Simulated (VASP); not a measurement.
Wanted: the native input for a VASP 6.6.1 run.

* Task: single point
* Functional: PBE
* Potentials or basis: VASP PAW PBE potentials, release 64 (Co, Pd, O)
* Cutoff: 520 eV
* k mesh: 18 × 18 × 18
* Occupations: gaussian, width 0.1 eV
* Spin: no spin polarisation
* Dipole correction: no
* Further INCAR settings: ALGO = Normal; EDIFF = 1e-07; NBANDS = 24

The structure of CoPdO2 lies in POSCAR:

```
CoPdO2
1.0
    1.3993737409      0.8079288060      5.8904240185
   -1.3993737409      0.8079288060      5.8904240185
    0.0000000000     -1.6158576120      5.8904240185
Co Pd O
1 1 2
Direct
    0.5000000000      0.5000000000      0.5000000000
    0.0000000000      0.0000000000      0.0000000000
    0.1121101103      0.1121101103      0.1121101103
    0.8878898897      0.8878898897      0.8878898897
```

These files were run (other wordings do the same):

INCAR

```
  PREC = Accurate
  ENCUT = 520
  EDIFF = 1E-7
  ISMEAR = 0
  SIGMA = 0.1
  LREAL = False
  LASPH = True
  NELM = 60
  ALGO = Normal
  ISIF = 2
  LWAVE = False
  LCHARG = True
  GGA = PE
  LELF = True
  LVHAR = True
  NBANDS = 24
```

KPOINTS

```
Automatic mesh
0
Gamma
  18 18 18
```

Potentials or basis: VASP PAW PBE potentials, release 64 (Co, Pd, O).

The run is started by

```sh
$ cat potpaw_PBE.64/Co/POTCAR potpaw_PBE.64/Pd/POTCAR potpaw_PBE.64/O/POTCAR > POTCAR
$ mpirun -np 1 vasp_std > vasp.out
```

Results of the run:

| Property | Result |
| --- | --- |
| Pressure | 12.0 GPa |
| Largest force | 0.053 eV/Å |
| Band gap on the k mesh | zero (an odd number of electrons rules out a gap without spin polarisation) |

Caveat: the cell stands under pressure; an odd number of electrons without spin polarisation forces a metal; a magnetic or distorted state may lie lower; the run has no spin polarisation; semilocal functionals often make such compounds metallic where correlation or magnetic order opens a gap, which also shifts bond lengths.

Wall time 26 min on 1 thread of Intel(R) Xeon(R) 6975P-C (Granite Rapids), on a shared host, peak memory 0.78 GiB.
